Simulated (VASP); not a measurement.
# Co (Im-3m) in VASP: further runs

Co is run at these levels: RPBE; tasks: single point.

Everything below comes from runs of VASP 6.6.1. Logs are shortened: lines on timing, memory, paths and dates and some standing lists are left out, and cuts for length are marked.

## (1) The cell of the first run

Symmetry: Im-3m, No. 229, cubic system. Conventional cell: a = 2.825 Å, b = 2.825 Å, c = 2.825 Å, α = 90.00°, β = 90.00°, γ = 90.00°. Co (site symmetry m-3m) has 14 Co at 2.45 to 2.83 Å within 3.2 Å.

## (2) Single point, RPBE (volume scaled by 1.04)

INCAR

```
SYSTEM = Co
  ALGO = Normal
  EDIFF = 1E-7
  ENCUT = 520
  GGA = RP
  ISIF = 2
  ISMEAR = -1
  LASPH = .TRUE.
  LCHARG = .FALSE.
  LREAL = .FALSE.
  LWAVE = .FALSE.
  NBANDS = 10
  NELM = 100
  PREC = Accurate
  SIGMA = 0.1
```

KPOINTS

```
k-points
0
G
  18 18 18
  0 0 0
```

POSCAR

```
Co
1.0
   -1.4127277108      1.4127277108      1.4127277108
    1.4127277108     -1.4127277108      1.4127277108
    1.4127277108      1.4127277108     -1.4127277108
Co
1
Direct
    0.0000000000      0.0000000000      0.0000000000
```

Potentials or basis: VASP PAW PBE potentials, release 64 (Co).

Started as:

```
cat potpaw_PBE.64/Co/POTCAR > POTCAR
mpirun -np 1 vasp_std > vasp.out
```

OUTCAR:

```text
SYSTEM = Co
   EDIFF = 1E-7
   ENCUT = 520
   GGA = RP
   ISIF = 2
   ISMEAR = -1
   LASPH = .TRUE.
   LREAL = .FALSE.
   NELM = 100
   PREC = Accurate

 ion  position               nearest neighbor table
   1  0.000  0.000  0.000-

  LATTYP: Found a body centered cubic cell.
 ALAT       =     2.8254554216

  Lattice vectors:

 A1 = (  -1.4127277108,   1.4127277108,   1.4127277108)
 A2 = (   1.4127277108,  -1.4127277108,   1.4127277108)
 A3 = (   1.4127277108,   1.4127277108,  -1.4127277108)

Analysis of symmetry for initial positions (statically):
=====================================================================
 Subroutine PRICEL returns:
 Original cell was already a primitive cell.

 Routine SETGRP: Setting up the symmetry group for a
 body centered cubic supercell.

 Subroutine GETGRP returns: Found 48 space group operations
 (whereof 48 operations were pure point group operations)
 out of a pool of 48 trial point group operations.

The static configuration has the point symmetry O_h .

Analysis of symmetry for dynamics (positions and initial velocities):
=====================================================================
 Subroutine PRICEL returns:
 Original cell was already a primitive cell.

 Routine SETGRP: Setting up the symmetry group for a
 body centered cubic supercell.

 Subroutine GETGRP returns: Found 48 space group operations
 (whereof 48 operations were pure point group operations)
 out of a pool of 48 trial point group operations.

The dynamic configuration has the point symmetry O_h .

 Subroutine INISYM returns: Found 48 space group operations
 (whereof 48 operations are pure point group operations),
 and found     1 'primitive' translations

----------------------------------------------------------------------------------------

                                     Primitive cell

  volume of cell :      11.2781

  direct lattice vectors                    reciprocal lattice vectors
    -1.412727711  1.412727711  1.412727711     0.000000000  0.353925244  0.353925244
     1.412727711 -1.412727711  1.412727711     0.353925244  0.000000000  0.353925244
     1.412727711  1.412727711 -1.412727711     0.353925244  0.353925244  0.000000000

  length of vectors
     2.446916172  2.446916172  2.446916172     0.500525880  0.500525880  0.500525880

  position of ions in fractional coordinates (direct lattice)
     0.000000000  0.000000000  0.000000000

  ion indices of the primitive-cell ions
   primitive index   ion index
                 1           1

----------------------------------------------------------------------------------------

 KPOINTS: k-points

Automatic generation of k-mesh.
 Grid dimensions read from file:
 generate k-points for:   18   18   18

 Generating k-lattice:

  Cartesian coordinates                     Fractional coordinates (reciprocal lattice)
     0.000000000  0.019662514  0.019662514     0.055555556  0.000000000  0.000000000
     0.019662514  0.000000000  0.019662514     0.000000000  0.055555556  0.000000000
     0.019662514  0.019662514  0.000000000     0.000000000  0.000000000  0.055555556

  Length of vectors
     0.027806993  0.027806993  0.027806993

  Shift w.r.t. Gamma in fractional coordinates (k-lattice)
     0.000000000  0.000000000  0.000000000

 Subroutine IBZKPT returns following result:
 ===========================================

 Found    195 irreducible k-points:

 Following reciprocal coordinates:
            Coordinates               Weight
  0.000000  0.000000  0.000000      1.000000
  0.055556  0.000000  0.000000     12.000000
  0.111111  0.000000  0.000000     12.000000
  0.166667  0.000000  0.000000     12.000000
  0.222222  0.000000  0.000000     12.000000
  0.277778  0.000000  0.000000     12.000000
[... 16 lines left out ...]
  0.333333  0.111111  0.000000     48.000000
  0.388889  0.111111 -0.000000     48.000000
 [... further k-points ...]
   k-points           NKPTS =    195   k-points in BZ     NKDIM =    195   number of bands    NBANDS=     10
   number of dos      NEDOS =    301   number of ions     NIONS =      1
   total plane-waves  NPLWV =   5832
   dimension x,y,z NGX =    18 NGY =   18 NGZ =   18
   dimension x,y,z NGXF=    36 NGYF=   36 NGZF=   36
   ions per type =               1
   NGX,Y,Z   is equivalent  to a cutoff of  12.23, 12.23, 12.23 a.u.
   NGXF,Y,Z  is equivalent  to a cutoff of  24.46, 24.46, 24.46 a.u.
 SYSTEM =  Co
   PREC   = accura    normal or accurate (medium, high low for compatibility)
   ISTART =      0    job   : 0-new  1-cont  2-samecut
   ICHARG =      2    charge: 1-file 2-atom 10-const
   ISPIN  =      1    spin polarized calculation?
   LNONCOLLINEAR =      F non collinear calculations
   LSORBIT =      F    spin-orbit coupling
   LASPH  =      T    aspherical Exc in radial PAW
   ENCUT  =  520.0 eV  38.22 Ry    6.18 a.u.   4.55  4.55  4.55*2*pi/ulx,y,z
   NELM   =    100;   NELMIN=  2; NELMDL= -5     # of ELM steps
   EDIFF  = 0.1E-06   stopping-criterion for ELM
   LREAL  =      F    real-space projection
   EDIFFG = 0.1E-05   stopping-criterion for IOM
   NSW    =      0    number of steps for IOM
   IBRION =     -1    ionic relax: 0-MD 1-quasi-New 2-CG
   NFREE  =      0    steps in history (QN), initial steepest desc. (CG)
   ISIF   =      2    stress and relaxation
   ISYM   =      2    0-nonsym 1-usesym 2-fastsym
   POTIM  = 0.5000    time-step for ionic-motion
   TEBEG  =    0.0;   TEEND  =   0.0 temperature during run
   PSTRESS=    0.0 pullay stress
   NELECT =       9.0000    total number of electrons
   NUPDOWN=      -1.0000    fix difference up-down
   EMIN   =  10.00;   EMAX   =-10.00  energy-range for DOS
   EFERMI =   0.00;   METHOD = LEGACY
   ISMEAR =    -1;   SIGMA  =   0.10  broadening in eV -4-tet -1-fermi 0-gaus
   EFERMI_NEDOS =   21; number of points for ismear=-14 and -15
   IALGO  =     38    algorithm
   IMIX   =      4    mixing-type and parameters
     AMIX     =   0.40;   BMIX     =  1.00
     AMIX_MAG =   1.60;   BMIX_MAG =  1.00
  volume/ion in A,a.u.               =      11.28        76.11
  Fermi-wavevector in a.u.,A,eV,Ry     =   1.518485  2.869521 31.372273  2.305797
  Thomas-Fermi vector in A             =   2.627599
   LORBIT       =      0    0 simple, 1 ext, 2 COOP (PROOUT), +10 PAW based schemes
   GGA     = RP    functional components
   LHFCALC =     F    Hartree Fock is set to
   AEXX    =    0.0000 exact exchange contribution
   IVDW    =     0    specifies the selected vdW correction
   LEPSILON=     F    determine dielectric tensor
   LRPA    =     F    only Hartree local field effects (RPA)
 non-spin polarized calculation
  energy-cutoff  :      520.00
  volume of cell :       11.28
 maximum number of plane-waves:       321
   NGX =  9   NGY =  9   NGZ =  9

 number of electron       8.9999989 magnetization

 Free energy of the ion-electron system (eV)
  ---------------------------------------------------
  ext. energy  EPLUGINS =         0.00000000
  ---------------------------------------------------
  free energy    TOTEN  =        -6.09771814 eV

  energy without entropy =       -5.97584175  energy(sigma->0) =       -6.03677994

 E-fermi :   9.6491     XC(G=0): -13.0745

 val. band max:        9.6489186848   @ k =  -0.3333  -0.3889   0.0556
 cond. band min:       9.6492304251   @ k =  -0.3333   0.3333   0.1667
 fundamental gap:      0.0003117403
 Fermi energy:         9.6490969704

 k-point     1 :       0.0000    0.0000    0.0000
  band No.  band energies     occupation
      1       1.1716      2.00000
      2       7.9941      2.00000
      3       7.9941      2.00000
      4       7.9941      2.00000
      5       9.3929      1.85672
      6       9.3929      1.85672
      7      35.0358      0.00000
      8      35.0358      0.00000
      9      35.0358      0.00000
     10      40.1890      0.00000

 k-point     2 :       0.0556    0.0000    0.0000
  band No.  band energies     occupation
      1       1.2981      2.00000
      2       7.9614      2.00000
      3       7.9910      2.00000
      4       8.0570      2.00000
      5       9.3593      1.89552
      6       9.3955      1.85331
      7      34.1374      0.00000
      8      34.8432      0.00000
      9      34.9235      0.00000
     10      39.4550      0.00000

 k-point     3 :       0.1111    0.0000    0.0000
  band No.  band energies     occupation
      1       1.6714      2.00000
      2       7.8679      2.00000
      3       7.9733      2.00000
      4       8.2411      2.00000
      5       9.2777      1.95238
      6       9.4037      1.84170
      7      32.0490      0.00000
      8      34.1476      0.00000
      9      34.6442      0.00000
     10      38.1620      0.00000

 k-point     4 :       0.1667    0.0000    0.0000
  band No.  band energies     occupation
      1       2.2712      2.00000
      2       7.7269      2.00000
      3       7.9242      2.00000
      4       8.5321      1.99997
      5       9.1980      1.97827
      6       9.4190      1.81784
      7      29.4776      0.00000
      8      33.0084      0.00000
      9      34.3039      0.00000
     10      36.2567      0.00000

 k-point     5 :       0.2222    0.0000    0.0000
  band No.  band energies     occupation
      1       3.0535      2.00000
      2       7.5574      2.00000
      3       7.8529      2.00000
      4       8.9059      1.99882
      5       9.1678      1.98389
      6       9.4425      1.77520
      7      26.7685      0.00000
      8      31.7448      0.00000
      9      33.9776      0.00000
     10      34.5021      0.00000

 k-point     6 :       0.2778    0.0000    0.0000
  band No.  band energies     occupation
      1       3.9259      2.00000
      2       7.3811      2.00000
      3       7.8453      2.00000
      4       9.1967      1.97854
      5       9.3266      1.92352
      6       9.4731      1.70649
      7      24.0928      0.00000
      8      30.5706      0.00000
      9      32.9418      0.00000
     10      33.7013      0.00000
[... 183 lines left out ...]
 k-point    21 :       0.2222    0.1111   -0.0000
  band No.  band energies     occupation
      1       4.2355      2.00000
      2       7.3889      2.00000
      3       7.6168      2.00000
      4       9.1106      1.99088
      5       9.5166      1.57995
      6       9.6843      0.82589
      7      24.3194      0.00000
      8      27.8087      0.00000
      9      31.6195      0.00000
     10      35.1663      0.00000

 k-point    22 :       0.2778    0.1111   -0.0000
  band No.  band energies     occupation
      1       4.9973      2.00000
      2       7.2309      2.00000
      3       7.7333      2.00000
      4       9.1858      1.98074
      5       9.5889      1.29239
      6      10.2060      0.00760
      7      21.7911      0.00000
      8      26.9540      0.00000
      9      30.5388      0.00000
     10      34.9836      0.00000

 k-point    23 :       0.3333    0.1111    0.0000
  band No.  band energies     occupation
      1       5.4517      2.00000
      2       7.1113      2.00000
      3       8.1109      2.00000
      4       9.2734      1.95438
      5       9.6655      0.91796
      6      10.8266      0.00002
      7      19.5011      0.00000
      8      26.3093      0.00000
      9      29.7202      0.00000
     10      34.8412      0.00000

 k-point    24 :       0.3889    0.1111   -0.0000
  band No.  band energies     occupation
      1       5.6121      2.00000
      2       7.0368      2.00000
      3       8.5239      1.99997
      4       9.3216      1.92714
      5       9.7861      0.40517
      6      11.5202      0.00000
      7      17.6816      0.00000
      8      25.9030      0.00000
      9      29.2076      0.00000
     10      34.7535      0.00000

 [... further k-points ...]

------------------------ aborting loop because EDIFF is reached ----------------------------------------

  FORCE on cell =-STRESS in cart. coord.  units (eV):
  Direction    XX          YY          ZZ          XY          YZ          ZX
  --------------------------------------------------------------------------------------
  -------------------------------------------------------------------------------------
  Total       -0.5650792     -0.5650792     -0.5650792      0.0000000      0.0000000     -0.0000000
  in kB      -80.2757826    -80.2757826    -80.2757826      0.0000000      0.0000000     -0.0000000
  external PRESSURE =     -80.2757826 kB  Pullay stress =       0.0000000 kB

 VOLUME and BASIS-vectors are now :
 -----------------------------------------------------------------------------
  energy-cutoff  :      520.00
  volume of cell :       11.28
      direct lattice vectors                 reciprocal lattice vectors
    -1.412727711  1.412727711  1.412727711     0.000000000  0.353925244  0.353925244
     1.412727711 -1.412727711  1.412727711     0.353925244  0.000000000  0.353925244
     1.412727711  1.412727711 -1.412727711     0.353925244  0.353925244  0.000000000

 POSITION                                       TOTAL-FORCE (eV/Angst)
 -----------------------------------------------------------------------------------
      0.00000      0.00000      0.00000        -0.000000      0.000000     -0.000000
 -----------------------------------------------------------------------------------
    total drift:                                0.000000      0.000000      0.000000

  FREE ENERGIE OF THE ION-ELECTRON SYSTEM (eV)
  ---------------------------------------------------
  free  energy   TOTEN  =        -6.0977181365 eV

  energy  without entropy=       -5.9758417470  energy(sigma->0) =       -6.03677994
```

It took 19 s on 1 thread of Intel Xeon Platinum 8259CL at 2.50GHz (Skylake/Cascade Lake), shared host; peak memory 0.14 GiB.

Results:

```
Free energy : -6.0977 eV
Pressure    : -8.0 GPa
```

Caveat: the PAW data sets were made with another functional, which shifts forces and pressure a little; the run has no spin polarisation.

(Part 1 of 2 ends here.)
